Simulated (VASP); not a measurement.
A run of VASP 6.6.1:

File POSCAR:

```
Mg2SO
1.0
    4.4790464564      0.0000000000      0.0000000000
   -2.2395232282      3.8789680160      0.0000000000
    0.0000000000      0.0000000000      4.3642962992
Mg S O
2 1 1
Direct
    0.3333333333      0.6666666667      0.0000000000
    0.6666666667      0.3333333333      0.0000000000
    0.0000000000      0.0000000000      0.5000000000
    0.0000000000      0.0000000000      0.0000000000
```

File INCAR.step1:

```
PREC = Accurate
ENCUT = 520
EDIFF = 1E-7
ISMEAR = 0
SIGMA = 0.1
LREAL = False
LASPH = True
NELM = 60
ALGO = Normal
ISIF = 2
LWAVE = False
LCHARG = True
GGA = PE
NBANDS = 16
```

KPOINTS.step1

```
regular mesh
0
Gamma
  12 12 10
```

File INCAR.step2:

```
PREC = Accurate
ENCUT = 520
EDIFF = 1E-7
ISMEAR = -5
SIGMA = 0.1
LREAL = False
LASPH = True
NELM = 60
ALGO = Normal
ISIF = 2
LWAVE = False
LCHARG = False
GGA = PE
LORBIT = 11
NBANDS = 16
NEDOS = 1001
ICHARG = 11
```

KPOINTS.step2

```
regular mesh
0
Gamma
  18 18 15
```

Potentials or basis: VASP PAW PBE potentials, release 64 (Mg, S, O).

The run is started by

```sh
$ cat potpaw_PBE.64/Mg/POTCAR potpaw_PBE.64/S/POTCAR potpaw_PBE.64/O/POTCAR > POTCAR
$ cp INCAR.step1 INCAR
$ cp KPOINTS.step1 KPOINTS
$ mpirun -np 1 vasp_std > vasp.out
$ cp INCAR.step2 INCAR
$ cp KPOINTS.step2 KPOINTS
$ mpirun -np 1 vasp_std > vasp.out
```

Hardware: 1 thread of Intel(R) Xeon(R) Platinum 8375C CPU @ 2.90GHz (Ice Lake) (shared host).

Problem. How long does it take, and how much memory?

Solution. It took 4.3 min on 1 thread of Intel(R) Xeon(R) Platinum 8375C CPU @ 2.90GHz (Ice Lake) (shared host), peak memory 0.47 GiB. Counts: k points 296.
